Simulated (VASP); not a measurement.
# BN (P-4m2) in VASP: single point with r2SCAN

Aim: the single point of BN with r2SCAN.

All numbers are computed with VASP 6.6.1; they aren't measurements. Logs are shortened: lines on timing, memory, paths and dates and some standing lists are left out, and cuts for length are marked.

### Step 1. The cell of the first run

Symmetry: P-4m2, No. 115, tetragonal system. Conventional cell: a = 2.564 Å, b = 2.564 Å, c = 3.626 Å, α = 90.00°, β = 90.00°, γ = 90.00°. Within 2.0 Å of B (site symmetry 2mm) lie 4 N at 1.51 to 1.63 Å. N (site symmetry -4m2) has 4 B at 1.51 Å within 2.0 Å. N (site symmetry -4m2) has 4 B at 1.63 Å within 2.2 Å.

### Step 2. Single point, r2SCAN (atoms displaced along a vibrational mode)

POSCAR reads:

```
BN
1.0
    0.0000000000     -1.8130010000     -1.8130010000
    0.0000000000      1.8130010000     -1.8130010000
    3.6260020000      0.0000000000      0.0000000000
B N
2 2
Direct
    0.5000000000      0.5000000000      0.4710424870
    0.0000000000      0.0000000000      0.0289575130
    0.0000000000      0.5000000000      0.2500000000
    0.5000000000      0.0000000000      0.7500000000
```

INCAR.step1 reads:

```
PREC     = Accurate       # precision mode
ENCUT    = 1460           # plane-wave cutoff, eV
ISMEAR   = 0              # smearing method
SIGMA    = 0.05           # smearing width, eV
LREAL    = False          # projectors in reciprocal space
LASPH    = True           # aspherical terms in the spheres
NELM     = 120            # most SCF steps
NBANDS   = 16             # bands
GGA      = PE             # functional
ALGO     = Normal         # electronic algorithm
EDIFF    = 1E-5           # SCF threshold, eV
LWAVE    = True           # write WAVECAR
LCHARG   = False          # write CHGCAR
GGA_COMPAT= False
```

INCAR.step2 reads:

```
PREC     = Accurate       # precision mode
ENCUT    = 1460           # plane-wave cutoff, eV
EDIFF    = 1E-6           # SCF threshold, eV
ISMEAR   = 0              # smearing method
SIGMA    = 0.05           # smearing width, eV
LREAL    = False          # projectors in reciprocal space
LASPH    = True           # aspherical terms in the spheres
NELM     = 120            # most SCF steps
ALGO     = Normal         # electronic algorithm
ISIF     = 2              # what is computed and relaxed
LWAVE    = False          # write WAVECAR
LCHARG   = True           # write CHGCAR
METAGGA  = R2SCAN         # meta-GGA
LMIXTAU  = True         
LELF     = True           # ELF
LVHAR    = True         
NBANDS   = 16             # bands
ISTART   = 1            
GGA_COMPAT= False
```

KPOINTS reads:

```
regular mesh
0
Gamma
  10 10 6
```

Potentials or basis: VASP PAW PBE potentials, release 64 (B_h, N_h).

On the command line:

```
cat potpaw_PBE.64/B_h/POTCAR potpaw_PBE.64/N_h/POTCAR > POTCAR
cp INCAR.step1 INCAR
mpirun -np 1 vasp_std > vasp.out
cp INCAR.step2 INCAR
mpirun -np 1 vasp_std > vasp.out
```

OUTCAR:

```text
PREC = Accurate
   ENCUT = 1460
   EDIFF = 1E-6
   ISMEAR = 0
   LREAL = False
   LASPH = True
   NELM = 120
   ISIF = 2
   METAGGA = R2SCAN
   ISTART = 1

 ion  position               nearest neighbor table
   1  0.500  0.500  0.471-
   2  0.000  0.000  0.029-
   3  0.000  0.500  0.250-
   4  0.500  0.000  0.750-

  LATTYP: Found a simple tetragonal cell.
 ALAT       =     2.5639706028
 C/A-ratio  =     1.4142135624

  Lattice vectors:

 A1 = (   0.0000000000,  -1.8130010000,  -1.8130010000)
 A2 = (   0.0000000000,   1.8130010000,  -1.8130010000)
 A3 = (   3.6260020000,   0.0000000000,   0.0000000000)

Analysis of symmetry for initial positions (statically):
=====================================================================
 Subroutine PRICEL returns:
 Original cell was already a primitive cell.

 Routine SETGRP: Setting up the symmetry group for a
 simple tetragonal supercell.

 Subroutine GETGRP returns: Found  8 space group operations
 (whereof  4 operations were pure point group operations)
 out of a pool of 16 trial point group operations.

The static configuration has the point symmetry C_2v.
 The point group associated with its full space group is D_2d.

Analysis of symmetry for dynamics (positions and initial velocities):
=====================================================================
 Subroutine PRICEL returns:
 Original cell was already a primitive cell.

 Routine SETGRP: Setting up the symmetry group for a
 simple tetragonal supercell.

 Subroutine GETGRP returns: Found  8 space group operations
 (whereof  4 operations were pure point group operations)
 out of a pool of 16 trial point group operations.

The dynamic configuration has the point symmetry C_2v.
 The point group associated with its full space group is D_2d.

 Subroutine INISYM returns: Found  8 space group operations
 (whereof  4 operations are pure point group operations),
 and found     1 'primitive' translations

----------------------------------------------------------------------------------------

                                     Primitive cell

  volume of cell :      23.8371

  direct lattice vectors                    reciprocal lattice vectors
     0.000000000 -1.813001000 -1.813001000     0.000000000 -0.275785838 -0.275785838
     0.000000000  1.813001000 -1.813001000     0.000000000  0.275785838 -0.275785838
[... 89 lines left out ...]
   EDIFF  = 0.1E-05   stopping-criterion for ELM
   LREAL  =      F    real-space projection
   EDIFFG = 0.1E-04   stopping-criterion for IOM
   NSW    =      0    number of steps for IOM
   IBRION =     -1    ionic relax: 0-MD 1-quasi-New 2-CG
   NFREE  =      0    steps in history (QN), initial steepest desc. (CG)
   ISIF   =      2    stress and relaxation
   ISYM   =      2    0-nonsym 1-usesym 2-fastsym
   POTIM  = 0.5000    time-step for ionic-motion
   TEBEG  =    0.0;   TEEND  =   0.0 temperature during run
   PSTRESS=    0.0 pullay stress
   NELECT =      16.0000    total number of electrons
   NUPDOWN=      -1.0000    fix difference up-down
   EMIN   =  10.00;   EMAX   =-10.00  energy-range for DOS
   EFERMI =   0.00;   METHOD = LEGACY
   ISMEAR =     0;   SIGMA  =   0.05  broadening in eV -4-tet -1-fermi 0-gaus
   EFERMI_NEDOS =   21; number of points for ismear=-14 and -15
   IALGO  =     38    algorithm
   IMIX   =      4    mixing-type and parameters
     AMIX     =   0.40;   BMIX     =  1.00
     AMIX_MAG =   1.60;   BMIX_MAG =  1.00
  volume/ion in A,a.u.               =       5.96        40.22
  Fermi-wavevector in a.u.,A,eV,Ry     =   1.433387  2.708709 27.954506  2.054598
  Thomas-Fermi vector in A             =   2.552911
   LORBIT       =      0    0 simple, 1 ext, 2 COOP (PROOUT), +10 PAW based schemes
   METAGGA = R2SCAN    functional components
   LHFCALC =     F    Hartree Fock is set to
   AEXX    =    0.0000 exact exchange contribution
   IVDW    =     0    specifies the selected vdW correction
   LEPSILON=     F    determine dielectric tensor
   LRPA    =     F    only Hartree local field effects (RPA)
 non-spin polarized calculation
 Gauss-broadening in eV      SIGMA  =   0.05
  energy-cutoff  :     1460.00
  volume of cell :       23.84
 maximum number of plane-waves:      3080
 NGX is ok and might be reduce to    32

 number of electron      16.0000000 magnetization

 Free energy of the ion-electron system (eV)
  ---------------------------------------------------
  ext. energy  EPLUGINS =         0.00000000
  ---------------------------------------------------
  free energy    TOTEN  =       -37.82092364 eV

  energy without entropy =      -37.82092364  energy(sigma->0) =      -37.82092364

 E-fermi :   9.4486     XC(G=0): -13.7075

 val. band max:        9.1342400616   @ k =   0.0000   0.0000   0.0000
 cond. band min:      11.9397013642   @ k =   0.5000   0.5000   0.0000
 fundamental gap:      2.8054613026
 Fermi energy:         9.4485687552

 k-point     1 :       0.0000    0.0000    0.0000
  band No.  band energies     occupation
      1     -12.6320      2.00000
      2      -6.5337      2.00000
      3      -0.4740      2.00000
      4       3.2290      2.00000
      5       3.2290      2.00000
      6       8.8618      2.00000
[... 433 lines left out ...]
      3       0.0311      2.00000
      4       2.0818      2.00000
      5       3.8787      2.00000
      6       5.3905      2.00000
[... 8 lines left out ...]
     15      25.6955      0.00000
     16      25.7613      0.00000

 [... further k-points ...]

------------------------ aborting loop because EDIFF is reached ----------------------------------------

  FORCE on cell =-STRESS in cart. coord.  units (eV):
  Direction    XX          YY          ZZ          XY          YZ          ZX
  --------------------------------------------------------------------------------------
  -------------------------------------------------------------------------------------
  Total       -1.2069594      0.2085051      0.2085051      0.0000000      0.0000000      0.0000000
  in kB      -81.1239558     14.0143563     14.0143563      0.0000000      0.0000000      0.0000000
  external PRESSURE =     -17.6984144 kB  Pullay stress =       0.0000000 kB

 VOLUME and BASIS-vectors are now :
 -----------------------------------------------------------------------------
  energy-cutoff  :     1460.00
  volume of cell :       23.84
      direct lattice vectors                 reciprocal lattice vectors
     0.000000000 -1.813001000 -1.813001000     0.000000000 -0.275785838 -0.275785838
     0.000000000  1.813001000 -1.813001000     0.000000000  0.275785838 -0.275785838
     3.626002000  0.000000000  0.000000000     0.275785838  0.000000000  0.000000000

 POSITION                                       TOTAL-FORCE (eV/Angst)
 -----------------------------------------------------------------------------------
      1.70800      0.00000     -1.81300         5.488335      0.000000     -0.000000
      0.10500      0.00000      0.00000        -5.488335      0.000000     -0.000000
      0.90650      0.90650     -0.90650         0.000000     -0.000000      0.000000
      2.71950     -0.90650     -0.90650         0.000000      0.000000     -0.000000
 -----------------------------------------------------------------------------------
    total drift:                               -0.000000     -0.000000     -0.000000

  FREE ENERGIE OF THE ION-ELECTRON SYSTEM (eV)
  ---------------------------------------------------
  free  energy   TOTEN  =       -37.8209236398 eV

  energy  without entropy=      -37.8209236398  energy(sigma->0) =      -37.82092364
```

OUTCAR.step1:

```text
PREC = Accurate
   ENCUT = 1460
   ISMEAR = 0
   LREAL = False
   LASPH = True
[... 687 lines left out ...]
      1.70800      0.00000     -1.81300         5.302388     -0.000000      0.000000
      0.10500      0.00000      0.00000        -5.302388      0.000000     -0.000000
      0.90650      0.90650     -0.90650         0.000000     -0.000000      0.000000
      2.71950     -0.90650     -0.90650         0.000000     -0.000000      0.000000
 -----------------------------------------------------------------------------------
    total drift:                               -0.000000     -0.000000     -0.000000

  FREE ENERGIE OF THE ION-ELECTRON SYSTEM (eV)
  ---------------------------------------------------
  free  energy   TOTEN  =       -34.3812143359 eV

  energy  without entropy=      -34.3812143359  energy(sigma->0) =      -34.38121434
```

OSZICAR.step1:

```text
N       E                     dE             d eps       ncg     rms          rms(c)
DAV:   1     0.878907113737E+02    0.87891E+02   -0.15419E+04  2688   0.221E+03
DAV:   2    -0.289131858199E+02   -0.11680E+03   -0.10342E+03  3784   0.304E+02
DAV:   3    -0.362186992274E+02   -0.73055E+01   -0.72407E+01  3752   0.693E+01
DAV:   4    -0.362745849430E+02   -0.55886E-01   -0.55870E-01  2880   0.713E+00
DAV:   5    -0.362750286079E+02   -0.44366E-03   -0.44366E-03  3544   0.636E-01    0.854E+00
DAV:   6    -0.345130232992E+02    0.17620E+01   -0.22993E+00  3448   0.133E+01    0.324E+00
DAV:   7    -0.344064979193E+02    0.10653E+00   -0.42246E-01  3608   0.516E+00    0.179E+00
DAV:   8    -0.343808306130E+02    0.25667E-01   -0.46748E-02  3400   0.193E+00    0.271E-01
DAV:   9    -0.343808935397E+02   -0.62927E-04   -0.28374E-03  3240   0.539E-01    0.105E-01
DAV:  10    -0.343812247087E+02   -0.33117E-03   -0.89177E-04  3496   0.240E-01    0.458E-02
DAV:  11    -0.343812122851E+02    0.12424E-04   -0.10452E-04  3608   0.101E-01    0.654E-03
DAV:  12    -0.343812143359E+02   -0.20508E-05   -0.13981E-05  1608   0.348E-02
   1 F= -.34381214E+02 E0= -.34381214E+02  d E =-.105618E-15
```

It took 2.5 min on 1 thread of Intel Xeon 6975P-C (Granite Rapids), shared host; peak memory 0.3 GiB.

Results:

```
Free energy            : -37.8209 eV
Pressure               : -1.8 GPa
Largest force          : 5.488 eV/Å
Band gap on the k mesh : 2.81 eV (least direct gap 4.48 eV)
```

Forces in eV/Å, atoms in the order of the input:
```
B    5.488  0.000  0.000
B   -5.488  0.000  0.000
N    0.000  0.000  0.000
N    0.000  0.000  0.000
```

Caveat: the cell differs from its parent crystal (atoms displaced along a vibrational mode); the stress differs along the axes, from -8 to 1 GPa; the PAW data sets were made with another functional, which shifts forces and pressure a little.
